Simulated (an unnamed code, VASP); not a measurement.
**ZnO in VASP and in the unnamed code**

The input POSCAR:

```
ZnO
1.0
    0.0000000000      2.1337703963      2.1337703963
    2.1337703963      0.0000000000      2.1337703963
    2.1337703963      2.1337703963      0.0000000000
Zn O
1 1
Direct
    0.0000000000      0.0000000000      0.0000000000
    0.5000000000      0.5000000000      0.5000000000
```

INCAR.step1

```
ALGO = Normal ; EDIFF = 1E-5
ENCUT = 1480 ; GGA = PE
GGA_COMPAT = F ; ISMEAR = 0
LASPH = T ; LCHARG = F
LREAL = F ; LWAVE = T
NBANDS = 16 ; NELM = 120
PREC = Accurate ; SIGMA = 0.01
```

The input INCAR.step2:

```
ALGO = Normal ; EDIFF = 1E-6
ENCUT = 1480 ; GGA_COMPAT = F
ISIF = 2 ; ISMEAR = 0
ISTART = 1 ; LASPH = T
LCHARG = F ; LMIXTAU = T
LREAL = F ; LWAVE = F
METAGGA = R2SCAN ; NBANDS = 16
NELM = 120 ; PREC = Accurate
SIGMA = 0.01
```

Contents of KPOINTS:

```
k-points
0
Gamma
  8 8 8
```

Input for the unnamed code:

```yaml
crystal:
  lattice:
    - [0.0, 2.1337703963, 2.1337703963]
    - [2.1337703963, 0.0, 2.1337703963]
    - [2.1337703963, 2.1337703963, 0.0]
  atoms:
    - { symbol: Zn, position: [0.0, 0.0, 0.0] }
    - { symbol: O, position: [0.5, 0.5, 0.5] }
kpoints:
  mp_grid: { grid: [8, 8, 8] }
hamiltonian:
  xc: r2scan
scf:
  occupations: { method: fixed }
  n_extra_bands: 4
output:
  forces: true
  stress: true
  eigenvalues: true
```

Alike in both runs: task single point; functional r2SCAN; k mesh 8 × 8 × 8; no spin polarisation.

```csv
,VASP,unnamed code
version,VASP 6.6.1,unnamed code
potentials or method,"VASP PAW PBE potentials, release 64 (Zn, O_h)","plane waves, PAW"
plane-wave cutoff (eV),1480,500
occupations,"gaussian, width 0.01 eV",fixed
valence electrons in the cell,18,18
```

The unnamed code gave:

| Property | Result |
| --- | --- |
| gap on the k mesh at the Fermi level (eV) | 1.57 |
| pressure (GPa) | 0.0 |

**Question.** Estimate VASP's values.

**Answer.** gap on the k mesh at the Fermi level (eV): 1.55; pressure (GPa): 1.2.

VASP's potentials were made for PBE, not for r2SCAN.

Cost of the runs:

|  | VASP | unnamed code |
| --- | --- | --- |
| wall time | not given | 0.74 s |
| run on | 1 core | 4 threads |
| processor | Intel Xeon Platinum 8259CL (Skylake/Cascade Lake) | Arm Neoverse V1 |
| launch command | `mpirun -np 1 vasp_std > vasp.out` | `dft run input.yaml --threads 4 --pin off --max-ram 3686MiB --backend cpu --events-out ev --progress --plain --runs-dir out` |

Each run was timed once on a shared host, so it is rough. A time includes anything else that the run computed. The unnamed code was a development build.
